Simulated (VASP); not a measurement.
Here is a VASP 6.6.1 calculation.

INCAR

```
SYSTEM = Be2Sb
PREC = Accurate ; ENCUT = 600
EDIFF = 1E-6 ; ISMEAR = 0
SIGMA = 0.1 ; LREAL = .FALSE.
LASPH = .TRUE. ; NELM = 120
ALGO = Normal ; ISIF = 2
LWAVE = .FALSE. ; LCHARG = .FALSE.
GGA = PE ; NBANDS = 18
GGA_COMPAT = .FALSE.
```

Contents of KPOINTS:

```
regular mesh
0
G
  6 6 4
  0 0 0
```

The input POSCAR:

```
Be2Sb
1.0
    3.6929251035      0.0000000000      0.0000000000
    0.0000000000      3.6646743244      0.0000000000
   -0.1860983069      0.0000000000      6.6172102233
Be Sb
4 2
Direct
    0.0703594318      0.7500000000      0.4111878277
    0.9335212600      0.2500000000      0.9082653902
    0.9296405682      0.2500000000      0.5888121723
    0.0664787400      0.7500000000      0.0917346098
    0.5962254763      0.2500000000      0.2477764788
    0.4037745237      0.7500000000      0.7522235212
```

Potentials or basis: VASP PAW PBE potentials, release 64 (Be, Sb).

Command:

```console
$ cat potpaw_PBE.64/Be/POTCAR potpaw_PBE.64/Sb/POTCAR > POTCAR
$ mpirun -np 1 vasp_std > vasp.out
```

Predict the band gap on the k mesh.

zero (bands 9 and 10 overlap by 4.62 eV).

Estimate the largest force.

0.027 eV/Å.

Estimate the pressure.

0.1 GPa.

Stress tensor (GPa, compression positive):
```
 0.11  0.00  0.01
 0.00 -0.06  0.00
 0.01  0.00  0.36
```

Caveat: spin-orbit coupling is left out, which moves the levels of the heavy elements.

The PBE single point behind this (6 atoms in its input) took 1.8 min of wall time on one MPI rank of Intel Xeon (Emerald Rapids). The host was shared with other jobs, which can slow a run.
